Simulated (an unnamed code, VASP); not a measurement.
**One calculation of CaBe2, two programs**

```
CELL_PARAMETERS angstrom
-1.51438 1.51438 5.18817
1.51438 -1.51438 5.18817
1.51438 1.51438 -5.18817
ATOMIC_POSITIONS crystal
Ca 0.00000 0.00000 0.00000
Be 0.28614 0.28614 0.00000
Be 0.71386 0.71386 0.00000
```

Alike in both runs: functional PBE; k mesh 22 × 22 × 22; occupations gaussian, width 0.1 eV; no spin polarisation.

The unnamed code relaxed the structure, and its values are those at the end. VASP's run is a single point on that final structure, the one shown.

```csv
,VASP,unnamed code
version,VASP 6.6.1,unnamed code
potentials or method,"VASP PAW PBE potentials, release 64 (Ca_sv, Be)","scalar-relativistic, plane waves, PAW"
plane-wave cutoff (eV),520,420
valence electrons in the cell,14,14
```

|  | VASP | unnamed code | unnamed code less VASP |
| --- | --- | --- | --- |
| gap on the k mesh at the Fermi level (eV) | none | none | - |
| pressure (GPa) | 0.1 | 0.0 | -0.09 |

A gap of «none» marks a metal or a gap that the smearing closes.

How long it took:

|  | unnamed code | VASP |
| --- | --- | --- |
| wall time | 169 s | not given |
| run on | 1 thread | 1 core |
| processor | Arm Neoverse V1 | Intel Xeon Platinum 8488C (Sapphire Rapids) |
| launch command | `dft run input.yaml --threads 1 --pin off --max-ram 2560MiB --backend cpu --events-out ev --progress --plain --runs-dir out` | `mpirun -np 1 vasp_std > vasp.out` |

Each time is that of a single run on a shared host, so it is rough. The unnamed code's time covers its whole relaxation, of 5 steps. The unnamed code was a development build.
